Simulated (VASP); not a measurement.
SnO2: single point with PBE

SnO2:

```
Sn O
1.0
     4.89158    0.00000    0.00000
     0.00000    4.89159    0.00000
     0.00000    0.00000    3.02789
Sn O
2 4
Direct
  0.50000 0.50000 0.50000
  0.00000 0.00000 0.00000
  0.30358 0.30363 0.00000
  0.80358 0.19637 0.50000
  0.19642 0.80363 0.50000
  0.69642 0.69637 0.00000
```

* Program: VASP 6.6.1
* Task: single point
* Functional: PBE
* Potentials or basis: VASP PAW PBE potentials, release 64 (Sn_d, O)
* Cutoff: 520 eV
* k mesh: 6 × 6 × 10
* Occupations: gaussian, width 0.05 eV
* Spin: no spin polarisation

```json
{
  "Pressure": "12.0 GPa",
  "Largest force": "0.044 eV/Å",
  "Band gap on the k mesh": "1.29 eV"
}
```

Forces in eV/Å, atoms in the order of the input:
```
Sn   0.000  0.000  0.000
Sn   0.000  0.000  0.000
O   -0.031 -0.031  0.000
O   -0.031  0.031  0.000
O    0.031 -0.031  0.000
O    0.031  0.031  0.000
```

Stress tensor (GPa, compression positive):
```
 4.70  0.00  0.00
 0.00  4.70  0.00
 0.00  0.00 26.51
```

Levels at points of the mesh, in eV from the valence-band top:
```csv
k point,band 23,band 24,band 25,band 26,band 27,band 28,band 29,band 30
"(0.00, 0.00, 0.00)",-1.02,-0.89,-0.89,0.00,1.29,6.78,6.78,6.87
"(0.50, 0.00, 0.00)",-0.99,-0.99,-0.70,-0.70,4.33,4.33,7.72,7.72
"(0.00, 0.50, 0.00)",-0.99,-0.99,-0.70,-0.70,4.33,4.33,7.72,7.72
"(0.50, 0.50, 0.00)",-1.07,-1.07,-1.05,-1.05,4.98,4.98,7.90,7.90
"(0.00, 0.00, 0.50)",-1.59,-1.59,-1.23,-1.23,6.05,6.05,9.23,9.23
"(0.50, 0.00, 0.50)",-1.13,-1.13,-0.87,-0.87,6.24,6.24,7.41,7.41
"(0.00, 0.50, 0.50)",-1.13,-1.13,-0.87,-0.87,6.24,6.24,7.41,7.41
"(0.50, 0.50, 0.50)",-0.98,-0.98,-0.92,-0.92,4.49,4.49,8.89,8.89
```

Run time: 2.9 min on 1 thread of Oxide Virtual Turin-like Processor (shared host), peak memory 0.27 GiB.

Caveat: the stress differs along the axes, from 5 to 27 GPa; spin-orbit coupling is left out, which moves the levels of the heavy elements.
